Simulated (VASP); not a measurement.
# GaAs in VASP: single point with PBE+D3(BJ)

Aim: the single point of GaAs with PBE+D3(BJ).

Everything below comes from runs of VASP 6.6.1. Logs are shortened: lines on timing, memory, paths and dates and some standing lists are left out, and cuts for length are marked.

### Step 1. The cell of the first run

The cell holds a slab with vacuum, 6 atoms: a = 4.014 Å, b = 5.676 Å, c = 22.885 Å, α = 90.00°, β = 90.00°, γ = 90.00°.

### Step 2. Single point, PBE+D3(BJ)

The input, INCAR:

```
SYSTEM = GaAs
ALGO = Normal
DIPOL = 0.5 0.5 0.262
EDIFF = 1E-6
ENCUT = 400
GGA = PE
GGA_COMPAT = .FALSE.
IDIPOL = 3
ISIF = 2
ISMEAR = 0
IVDW = 12
LASPH = .TRUE.
LCHARG = .FALSE.
LDIPOL = .TRUE.
LREAL = .FALSE.
LWAVE = .FALSE.
NBANDS = 36
NELM = 120
NELMDL = -8
PREC = Accurate
SIGMA = 0.05
```

The input, KPOINTS:

```
k-points
0
G
  7 5 1
  0 0 0
```

The input, POSCAR:

```
GaAs
1.0
    4.0137031116      0.0000000000      0.0000000000
    0.0000000000      5.6762333758      0.0000000000
    0.0000000000      0.0000000000     22.8852699092
Ga As
3 3
Direct
    0.5000000000      0.5000000000      0.1747849169
    0.0000000000      0.0653835254      0.2732733389
    0.5000000000      0.4894639615      0.3292030243
    0.0000000000      0.2500000000      0.1747849169
    0.5000000000      0.8102208702      0.2554204538
    0.0000000000      0.2887573197      0.3664046761
```

Potentials or basis: VASP PAW PBE potentials, release 64 (Ga_d, As).

Launch:

```console
$ cat potpaw_PBE.64/Ga_d/POTCAR potpaw_PBE.64/As/POTCAR > POTCAR
$ mpirun -np 1 vasp_std > vasp.out
```

OUTCAR:

```text
SYSTEM = GaAs
   EDIFF = 1E-6
   ENCUT = 400
   GGA = PE
   ISIF = 2
   ISMEAR = 0
   IVDW = 12
   LASPH = .TRUE.
   LREAL = .FALSE.
   NELM = 120
   NELMDL = -8
   PREC = Accurate
 IVDW          = 12

 ion  position               nearest neighbor table
   1  0.500  0.500  0.175-   4 2.46   4 2.46   5 2.55
   2  0.000  0.065  0.273-   6 2.48   4 2.49   5 2.51   5 2.51
   3  0.500  0.489  0.329-   6 2.46   6 2.46   5 2.48
   4  0.000  0.250  0.175-   1 2.46   1 2.46   2 2.49
   5  0.500  0.810  0.255-   3 2.48   2 2.51   2 2.51   1 2.55
   6  0.000  0.289  0.366-   3 2.46   3 2.46   2 2.48

  LATTYP: Found a simple orthorhombic cell.
 ALAT       =     4.0137031116
 B/A-ratio  =     1.4142135624
 C/A-ratio  =     5.7017844302

  Lattice vectors:

 A1 = (   4.0137031116,   0.0000000000,   0.0000000000)
 A2 = (   0.0000000000,   5.6762333758,   0.0000000000)
 A3 = (   0.0000000000,   0.0000000000,  22.8852699092)

Analysis of symmetry for initial positions (statically):
=====================================================================
 Subroutine PRICEL returns:
 Original cell was already a primitive cell.

 Routine SETGRP: Setting up the symmetry group for a
 simple orthorhombic supercell.

 Subroutine GETGRP returns: Found  2 space group operations
 (whereof  2 operations were pure point group operations)
 out of a pool of  8 trial point group operations.

The static configuration has the point symmetry C_1h.

Analysis of symmetry for dynamics (positions and initial velocities):
=====================================================================
 Subroutine PRICEL returns:
 Original cell was already a primitive cell.

 Routine SETGRP: Setting up the symmetry group for a
 simple orthorhombic supercell.

 Subroutine GETGRP returns: Found  2 space group operations
 (whereof  2 operations were pure point group operations)
 out of a pool of  8 trial point group operations.

The dynamic configuration has the point symmetry C_1h.

 Subroutine INISYM returns: Found  2 space group operations
 (whereof  2 operations are pure point group operations),
 and found     1 'primitive' translations

----------------------------------------------------------------------------------------

                                     Primitive cell

  volume of cell :     521.3886

  direct lattice vectors                    reciprocal lattice vectors
     4.013703112  0.000000000  0.000000000     0.249146479  0.000000000  0.000000000
     0.000000000  5.676233376  0.000000000     0.000000000  0.176173165  0.000000000
     0.000000000  0.000000000 22.885269909     0.000000000  0.000000000  0.043696229

  length of vectors
     4.013703112  5.676233376 22.885269909     0.249146479  0.176173165  0.043696229

  position of ions in fractional coordinates (direct lattice)
     0.500000000  0.500000000  0.174784917
     0.000000000  0.065383525  0.273273339
     0.500000000  0.489463962  0.329203024
     0.000000000  0.250000000  0.174784917
     0.500000000  0.810220870  0.255420454
     0.000000000  0.288757320  0.366404676

  ion indices of the primitive-cell ions
   primitive index   ion index
                 1           1
                 2           2
                 3           3
                 4           4
                 5           5
                 6           6

----------------------------------------------------------------------------------------

 KPOINTS: k-points

Automatic generation of k-mesh.
 Grid dimensions read from file:
 generate k-points for:    7    5    1

 Generating k-lattice:

  Cartesian coordinates                     Fractional coordinates (reciprocal lattice)
     0.035592354  0.000000000  0.000000000     0.142857143  0.000000000  0.000000000
     0.000000000  0.035234633  0.000000000     0.000000000  0.200000000  0.000000000
     0.000000000  0.000000000  0.043696229     0.000000000  0.000000000  1.000000000

  Length of vectors
     0.035592354  0.035234633  0.043696229

  Shift w.r.t. Gamma in fractional coordinates (k-lattice)
     0.000000000  0.000000000  0.000000000

 Subroutine IBZKPT returns following result:
 ===========================================

 Found     12 irreducible k-points:

 Following reciprocal coordinates:
            Coordinates               Weight
  0.000000  0.000000  0.000000      1.000000
  0.142857  0.000000  0.000000      2.000000
  0.285714  0.000000  0.000000      2.000000
  0.428571  0.000000  0.000000      2.000000
  0.000000  0.200000  0.000000      2.000000
  0.142857  0.200000  0.000000      4.000000
  0.285714  0.200000  0.000000      4.000000
  0.428571  0.200000  0.000000      4.000000
  0.000000  0.400000  0.000000      2.000000
  0.142857  0.400000  0.000000      4.000000
  0.285714  0.400000  0.000000      4.000000
  0.428571  0.400000  0.000000      4.000000
   k-points           NKPTS =     12   k-points in BZ     NKDIM =     12   number of bands    NBANDS=     36
   number of dos      NEDOS =    301   number of ions     NIONS =      6
   total plane-waves  NPLWV = 168000
   dimension x,y,z NGX =    28 NGY =   40 NGZ =  150
   dimension x,y,z NGXF=    56 NGYF=   80 NGZF=  300
   ions per type =               3   3
   NGX,Y,Z   is equivalent  to a cutoff of  11.60, 11.72, 10.90 a.u.
   NGXF,Y,Z  is equivalent  to a cutoff of  23.19, 23.43, 21.79 a.u.
 SYSTEM =  GaAs
   PREC   = accura    normal or accurate (medium, high low for compatibility)
   ISTART =      0    job   : 0-new  1-cont  2-samecut
   ICHARG =      2    charge: 1-file 2-atom 10-const
   ISPIN  =      1    spin polarized calculation?
   LNONCOLLINEAR =      F non collinear calculations
   LSORBIT =      F    spin-orbit coupling
   LASPH  =      T    aspherical Exc in radial PAW
   ENCUT  =  400.0 eV  29.40 Ry    5.42 a.u.   6.55  9.26 37.32*2*pi/ulx,y,z
   NELM   =    120;   NELMIN=  2; NELMDL= -8     # of ELM steps
   EDIFF  = 0.1E-05   stopping-criterion for ELM
   LREAL  =      F    real-space projection
   EDIFFG = 0.1E-04   stopping-criterion for IOM
   NSW    =      0    number of steps for IOM
   IBRION =     -1    ionic relax: 0-MD 1-quasi-New 2-CG
   NFREE  =      0    steps in history (QN), initial steepest desc. (CG)
   ISIF   =      2    stress and relaxation
   ISYM   =      2    0-nonsym 1-usesym 2-fastsym
   POTIM  = 0.5000    time-step for ionic-motion
   TEBEG  =    0.0;   TEEND  =   0.0 temperature during run
   PSTRESS=    0.0 pullay stress
   NELECT =      54.0000    total number of electrons
   NUPDOWN=      -1.0000    fix difference up-down
   EMIN   =  10.00;   EMAX   =-10.00  energy-range for DOS
   EFERMI =   0.00;   METHOD = LEGACY
   ISMEAR =     0;   SIGMA  =   0.05  broadening in eV -4-tet -1-fermi 0-gaus
   EFERMI_NEDOS =   21; number of points for ismear=-14 and -15
   IALGO  =     38    algorithm
   IMIX   =      4    mixing-type and parameters
     AMIX     =   0.40;   BMIX     =  1.00
     AMIX_MAG =   1.60;   BMIX_MAG =  1.00
  volume/ion in A,a.u.               =      86.90       586.42
  Fermi-wavevector in a.u.,A,eV,Ry     =   0.768810  1.452840  8.041975  0.591069
  Thomas-Fermi vector in A             =   1.869663
   LORBIT       =      0    0 simple, 1 ext, 2 COOP (PROOUT), +10 PAW based schemes
   GGA     = PE    functional components
   LHFCALC =     F    Hartree Fock is set to
   AEXX    =    0.0000 exact exchange contribution
   IVDW    =    12    specifies the selected vdW correction
   LEPSILON=     F    determine dielectric tensor
   LRPA    =     F    only Hartree local field effects (RPA)
 non-spin polarized calculation
 Gauss-broadening in eV      SIGMA  =   0.05
  energy-cutoff  :      400.00
  volume of cell :      521.39
 maximum number of plane-waves:      9519
 NGX is ok and might be reduce to    28

 dipolmoment           0.000000      0.000000     -0.000001 electrons x Angstroem

 number of electron      54.0000023 magnetization

 dipolmoment           0.000000      0.000000      0.035810 electrons x Angstroem

 Free energy of the ion-electron system (eV)
  ---------------------------------------------------
  ext. energy  EPLUGINS =         0.00000000
  ---------------------------------------------------
  free energy    TOTEN  =       -22.74875318 eV

  energy without entropy =      -22.74875318  energy(sigma->0) =      -22.74875318

 E-fermi :  -2.3252     XC(G=0):  -3.1880

 val. band max:       -2.5236530119   @ k =   0.0000   0.0000   0.0000
 cond. band min:      -2.1229202080   @ k =   0.4286   0.0000   0.0000
 fundamental gap:      0.4007328039
 Fermi energy:        -2.3251977660

 k-point     1 :       0.0000    0.0000    0.0000
  band No.  band energies     occupation
      1     -17.5004      2.00000
      2     -17.4429      2.00000
      3     -17.4272      2.00000
      4     -17.4020      2.00000
      5     -17.3785      2.00000
      6     -17.3610      2.00000
[... 28 lines left out ...]
     35       2.0159      0.00000
     36       2.0341      0.00000

 k-point     2 :       0.1429    0.0000    0.0000
  band No.  band energies     occupation
      1     -17.4974      2.00000
      2     -17.4400      2.00000
      3     -17.4266      2.00000
      4     -17.4015      2.00000
      5     -17.3812      2.00000
      6     -17.3680      2.00000
[... 28 lines left out ...]
     35       2.0351      0.00000
     36       2.2421      0.00000

 k-point     3 :       0.2857    0.0000    0.0000
  band No.  band energies     occupation
      1     -17.4907      2.00000
      2     -17.4332      2.00000
      3     -17.4248      2.00000
      4     -17.4006      2.00000
      5     -17.3883      2.00000
      6     -17.3826      2.00000
[... 28 lines left out ...]
     35       2.6108      0.00000
     36       2.7899      0.00000

 k-point     4 :       0.4286    0.0000    0.0000
  band No.  band energies     occupation
      1     -17.4854      2.00000
      2     -17.4264      2.00000
      3     -17.4224      2.00000
      4     -17.4026      2.00000
      5     -17.3966      2.00000
      6     -17.3928      2.00000
[... 28 lines left out ...]
     35       2.7354      0.00000
     36       3.3269      0.00000

 k-point     5 :       0.0000    0.2000    0.0000
  band No.  band energies     occupation
      1     -17.5019      2.00000
      2     -17.4427      2.00000
      3     -17.4278      2.00000
      4     -17.4013      2.00000
      5     -17.3784      2.00000
      6     -17.3611      2.00000
[... 28 lines left out ...]
     35       2.1866      0.00000
     36       2.3832      0.00000

 k-point     6 :       0.1429    0.2000    0.0000
  band No.  band energies     occupation
      1     -17.4983      2.00000
      2     -17.4398      2.00000
      3     -17.4271      2.00000
      4     -17.4009      2.00000
      5     -17.3811      2.00000
      6     -17.3680      2.00000
[... 28 lines left out ...]
     35       2.1518      0.00000
     36       2.4182      0.00000

 k-point     7 :       0.2857    0.2000    0.0000
  band No.  band energies     occupation
      1     -17.4904      2.00000
      2     -17.4331      2.00000
      3     -17.4250      2.00000
      4     -17.4005      2.00000
      5     -17.3884      2.00000
      6     -17.3828      2.00000
[... 28 lines left out ...]
     35       2.7321      0.00000
     36       2.9422      0.00000

 k-point     8 :       0.4286    0.2000    0.0000
  band No.  band energies     occupation
      1     -17.4841      2.00000
      2     -17.4264      2.00000
      3     -17.4222      2.00000
      4     -17.4028      2.00000
      5     -17.3966      2.00000
      6     -17.3930      2.00000
[... 28 lines left out ...]
     35       2.9458      0.00000
     36       3.5188      0.00000

 k-point     9 :       0.0000    0.4000    0.0000
  band No.  band energies     occupation
      1     -17.5041      2.00000
      2     -17.4423      2.00000
      3     -17.4287      2.00000
      4     -17.4002      2.00000
      5     -17.3780      2.00000
      6     -17.3613      2.00000
[... 28 lines left out ...]
     35       2.4753      0.00000
     36       2.4864      0.00000

 k-point    10 :       0.1429    0.4000    0.0000
  band No.  band energies     occupation
      1     -17.4998      2.00000
      2     -17.4395      2.00000
      3     -17.4278      2.00000
      4     -17.4002      2.00000
      5     -17.3810      2.00000
      6     -17.3682      2.00000
[... 28 lines left out ...]
     35       2.4612      0.00000
     36       2.5628      0.00000

 k-point    11 :       0.2857    0.4000    0.0000
  band No.  band energies     occupation
      1     -17.4900      2.00000
      2     -17.4329      2.00000
      3     -17.4252      2.00000
      4     -17.4005      2.00000
      5     -17.3884      2.00000
      6     -17.3830      2.00000
[... 28 lines left out ...]
     35       2.9473      0.00000
     36       3.0053      0.00000

 k-point    12 :       0.4286    0.4000    0.0000
  band No.  band energies     occupation
      1     -17.4819      2.00000
      2     -17.4265      2.00000
      3     -17.4219      2.00000
      4     -17.4031      2.00000
      5     -17.3965      2.00000
      6     -17.3935      2.00000
[... 28 lines left out ...]
     35       2.8161      0.00000
     36       3.2035      0.00000

------------------------ aborting loop because EDIFF is reached ----------------------------------------

 vacuum level on the upper side and lower side of the slab       (xc-potential included)         0.014        -0.260

 Edisp (eV)   -1.17858

 E8    (eV) :    -0.5507

  FORCE on cell =-STRESS in cart. coord.  units (eV):
  Direction    XX          YY          ZZ          XY          YZ          ZX
  --------------------------------------------------------------------------------------
  -------------------------------------------------------------------------------------
  Total      -2.12353    -2.70756    -0.02121     0.00000    -0.03754     0.00000
  in kB      -6.52541    -8.32007    -0.06518     0.00000    -0.11535     0.00000
  external pressure =       -4.97 kB  Pullay stress =        0.00 kB

 VOLUME and BASIS-vectors are now :
 -----------------------------------------------------------------------------
  energy-cutoff  :      400.00
  volume of cell :      521.39
      direct lattice vectors                 reciprocal lattice vectors
     4.013703112  0.000000000  0.000000000     0.249146479  0.000000000  0.000000000
     0.000000000  5.676233376  0.000000000     0.000000000  0.176173165  0.000000000
     0.000000000  0.000000000 22.885269909     0.000000000  0.000000000  0.043696229

 POSITION                                       TOTAL-FORCE (eV/Angst)
 -----------------------------------------------------------------------------------
      2.00685      2.83812      4.00000         0.000000     -0.311981      1.030584
      0.00000      0.37113      6.25393         0.000000     -0.004847      0.013669
      2.00685      2.77831      7.53390         0.000000      0.002514      0.001155
      0.00000      1.41906      4.00000         0.000000      0.316509     -1.064259
      2.00685      4.59900      5.84537         0.000000      0.010336     -0.015120
      0.00000      1.63905      8.38527         0.000000     -0.012531      0.033971
 -----------------------------------------------------------------------------------
    total drift:                                0.000000      0.000440     -0.000758

  FREE ENERGIE OF THE ION-ELECTRON SYSTEM (eV)
  ---------------------------------------------------
  free  energy   TOTEN  =       -23.9273334548 eV

  energy  without entropy=      -23.9273334545  energy(sigma->0) =      -23.92733345

 vacuum level on the upper side and lower side of the slab         2.299         2.018
```

It took 6 min on 1 thread of Intel Xeon 8481C, shared host; peak memory 0.48 GiB.

What came out:

- Free energy: -23.9273 eV
- Largest force: 1.110 eV/Å
- Band gap on the k mesh: 0.40 eV (least direct gap 0.75 eV)
- Dispersion energy per atom: -0.196 eV

Forces in eV/Å, atoms in the order of the input:
```
Ga   0.000 -0.312  1.031
Ga   0.000 -0.005  0.014
Ga   0.000  0.003  0.001
As   0.000  0.317 -1.064
As   0.000  0.010 -0.015
As   0.000 -0.013  0.034
```

Levels at points of the mesh, in eV from the valence-band top:
```
           k point  band 23  band 24  band 25  band 26  band 27  band 28  band 29  band 30  band 31  band 32
(0.00, 0.00, 0.00)    -1.98    -1.32    -0.89    -0.86     0.00     0.75     1.62     2.31     2.90     3.17
```

Caveat: semilocal functionals underestimate gaps, and a narrow one can read as zero.
